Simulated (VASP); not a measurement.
Ni: electric field gradients with PBE

Ni:

```xyz
1
Lattice="-1.3915 1.3915 1.3915 1.3915 -1.3915 1.3915 1.3915 1.3915 -1.3915" Properties=species:S:1:pos:R:3 pbc="T T T"
Ni    0.0000    0.0000    0.0000
```

This cell differs from its parent crystal: volume scaled by 0.98.

```json
{
  "Program": "VASP 6.6.1",
  "Task": "electric field gradients",
  "Functional": "PBE",
  "Potentials or basis": "VASP PAW PBE potentials, release 64 (Ni)",
  "Cutoff": "520 eV",
  "k mesh": "18 × 18 × 18",
  "Occupations": "fermi-dirac, width 0.08 eV",
  "Spin": "collinear spin, ferromagnetic start",
  "Starting moments": "[1.5] μB",
  "Dipole correction": "no",
  "Further INCAR settings": "ALGO = Normal; EDIFF = 1e-08; NBANDS = 15"
}
```

- Pressure: 3.9 GPa
- Net moment: 0.54 μB per cell
- Site moments: Ni +0.55 μB
- Valence electrons inside the program's atomic spheres: Ni 9.33

Levels at points of the mesh, in eV from the Fermi level:
Spin up:
```tsv
k point	band 2	band 3	band 4	band 5	band 6	band 7	band 8	band 9
(0.00, 0.00, 0.00)	-2.30	-2.30	-2.30	-0.89	-0.89	26.55	26.55	26.55
(0.50, 0.00, 0.00)	-3.23	-0.97	-0.74	-0.04	0.26	6.56	19.19	20.18
(0.50, 0.50, 0.50)	-4.23	-0.26	-0.26	-0.26	9.84	9.84	9.84	15.76
```
Spin down:
| k point | band 2 | band 3 | band 4 | band 5 | band 6 | band 7 | band 8 | band 9 |
| --- | --- | --- | --- | --- | --- | --- | --- | --- |
| (0.00, 0.00, 0.00) | -1.66 | -1.66 | -1.66 | -0.40 | -0.40 | 26.46 | 26.46 | 26.46 |
| (0.50, 0.00, 0.00) | -2.65 | -0.42 | -0.23 | 0.23 | 0.70 | 6.89 | 19.13 | 20.28 |
| (0.50, 0.50, 0.50) | -3.91 | 0.47 | 0.47 | 0.47 | 9.87 | 9.87 | 9.87 | 15.86 |

Run time: 57 s on 1 thread of Intel Xeon 6975P-C (shared host), peak memory 0.16 GiB.

Caveat: without QUAD_EFG the Cq values of the log hold for a quadrupole moment of 1 mb, not for the nuclei.
